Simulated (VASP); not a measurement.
Input of a VASP 6.6.1 run:

The input INCAR:

```
SYSTEM = GaN
  PREC = Accurate
  ENCUT = 600
  EDIFF = 1E-6
  ISMEAR = 0
  SIGMA = 0.02
  LREAL = .False.
  LASPH = .True.
  NELM = 120
  ALGO = Normal
  ISIF = 2
  LWAVE = .False.
  LCHARG = .False.
  GGA = PE
  NBANDS = 26
  GGA_COMPAT = .False.
```

The input KPOINTS:

```
Automatic mesh
0
Gamma
  12 12 6
  0 0 0
```

File POSCAR:

```
GaN
1.0
    3.2186220964      0.0000000000      0.0000000000
   -1.6093110482      2.7874085006      0.0000000000
    0.0000000000      0.0000000000      5.2435440906
Ga N
2 2
Direct
    0.3333333333      0.6666666667      0.0001330967
    0.6666666667      0.3333333333      0.5001330967
    0.3333333333      0.6666666667      0.3768669033
    0.6666666667      0.3333333333      0.8768669033
```

Potentials or basis: VASP PAW PBE potentials, release 64 (Ga_d, N).

Launch:

```bash
$ cat potpaw_PBE.64/Ga_d/POTCAR potpaw_PBE.64/N/POTCAR > POTCAR
$ mpirun -np 1 vasp_std > vasp.out
```

Task: What does it give for the band gap on the k mesh?

Result: 1.71 eV.

Task: Predict the pressure.

Result: 0.0 GPa.

The PBE single point behind this (4 atoms in its input) needed 2.5 min of wall time on one MPI rank of Intel Xeon 8481C. The host was shared with other jobs.
